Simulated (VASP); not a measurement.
Ir, 3 atoms in the cell. The cell holds a slab with vacuum, 3 atoms: a = 2.695 Å, b = 2.695 Å, c = 18.400 Å, α = 90.00°, β = 90.00°, γ = 120.00°. 

```yaml
Program: VASP 6.6.1
Task: relaxation of the atoms
Functional: LDA
Potentials_or_basis: VASP PAW LDA potentials, release 64 (Ir_sv_GW)
Cutoff: 450 eV
k_mesh: 12 × 12 × 1
Occupations: gaussian, width 0.1 eV
Spin: no spin polarisation
Dipole_correction: yes
Atoms_held_fixed_from_0: "[0]"
Further_INCAR_settings: ALGO = Normal; EDIFF = 1e-07; NELMDL = -8; IBRION = 2; EDIFFG = -0.03; NSW = 70
```

Potentials or basis: VASP PAW LDA potentials, release 64 (Ir_sv_GW).

Run with:

```console
$ cat potpaw_LDA.64/Ir_sv_GW/POTCAR > POTCAR
$ mpirun -np 1 vasp_std > vasp.out
```

Hardware: 1 thread of Intel(R) Xeon(R) Platinum 8375C CPU @ 2.90GHz (Ice Lake), with other jobs on the host.

Problem. Estimate the wall time of this run.

Solution. Run time: 6 min on 1 thread of Intel(R) Xeon(R) Platinum 8375C CPU @ 2.90GHz (Ice Lake), on a shared host, peak memory 0.2 GiB. Counts: scf iterations 94, k points 19, ion steps 5.
